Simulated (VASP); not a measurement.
Here is a VASP 6.6.1 calculation.

File INCAR:

```
PREC = Accurate
ENCUT = 520
EDIFF = 1E-6
ISMEAR = 0
SIGMA = 0.02
LREAL = False
LASPH = True
NELM = 120
ALGO = Normal
ISIF = 2
LWAVE = False
LCHARG = False
LDIPOL = True
IDIPOL = 3
DIPOL = 0.5 0.5 0.500
GGA = PE
IVDW = 12
NBANDS = 11
GGA_COMPAT = False
NELMDL = -8
```

The input KPOINTS:

```
regular mesh
0
Gamma
  9 9 1
```

The input POSCAR:

```
SiC
1.0
    3.0160000000      0.0000000000      0.0000000000
   -1.5080000000      2.6119326178      0.0000000000
    0.0000000000      0.0000000000     28.0000000000
C Si
1 1
Direct
    0.3333333333      0.6666666667      0.5076607143
    0.6666666667      0.3333333333      0.4923392857
```

Potentials or basis: VASP PAW PBE potentials, release 64 (C, Si).

The run is started by

```bash
$ cat potpaw_PBE.64/C/POTCAR potpaw_PBE.64/Si/POTCAR > POTCAR
$ mpirun -np 1 vasp_std > vasp.out
```

(1) What does it give for the band gap on the k mesh?

(2) Predict the dispersion energy per atom.

(3) Predict the largest force.

Answers

(1) 1.81 eV (least direct gap 1.89 eV).

(2) -0.127 eV.

(3) 2.243 eV/Å.

The PBE+D3(BJ) single point behind this (2 atoms in its input) took 43 s of wall time on one MPI rank of Intel Xeon Platinum 8559C (Emerald Rapids). The host was shared with other jobs.
